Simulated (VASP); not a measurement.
BeSe2:

```
CELL_PARAMETERS angstrom
3.60663 0.00000 0.00000
-1.80332 3.12344 0.00000
0.00000 0.00000 5.45421
ATOMIC_POSITIONS crystal
Be 0.66667 0.33333 0.00000
Se 0.00000 0.00000 0.71681
Se 0.00000 0.00000 0.28319
```

The cell was generated, and may not be a known phase.

```yaml
Program: VASP 6.6.1
Task: relaxation of cell and atoms
Functional: PBE
Potentials_or_basis: VASP PAW PBE potentials, release 64 (Be, Se)
Cutoff: 600 eV
k_mesh: 6 × 6 × 4
Occupations: gaussian, width 0.2 eV
Spin: no spin polarisation
```

At the start: pressure -3.0 GPa; volume 20.48 Å³/atom.

Where does the relaxation end?

Over 7 steps the energy falls by 215.0 meV/atom and the volume is 19.44 Å³/atom (-5.1 %); space group P-6m2 (No. 187, to 0.1 Å) before and after.

The path:
| step | energy change (eV) | largest force (eV/Å) | pressure (GPa) | volume (Å³) |
| --- | --- | --- | --- | --- |
| 1 | 0.0000 | 3.0832 | -3.04 | 61.44 |
| 2 | -0.6157 | 0.5960 | 0.30 | 58.04 |
| 3 | -0.6242 | 0.1167 | 1.43 | 57.57 |
| 4 | -0.6246 | 0.2008 | 1.23 | 57.65 |
| 5 | -0.6412 | 0.1929 | -0.74 | 58.74 |
| 6 | -0.6430 | 0.1798 | -0.30 | 58.46 |
| 7 | -0.6449 | 0.0179 | 0.13 | 58.31 |

Final structure:
```xyz
3
Lattice="3.5541 0.0000 0.0000 -1.7770 3.0779 0.0000 0.0000 0.0000 5.3306" Properties=species:S:1:pos:R:3 pbc="T T T"
Be    1.7770    1.0260    5.3306
Se   -1.7770    3.0779    4.0080
Se    3.5541    0.0000    1.3226
```

The PBE cell relaxation behind this (3 atoms in its input) took 86 s of wall time on one MPI rank of Intel Xeon 8481C. Launch command: `mpirun -np 1 vasp_std > vasp.out`. The host was shared with other jobs, which can slow a run.
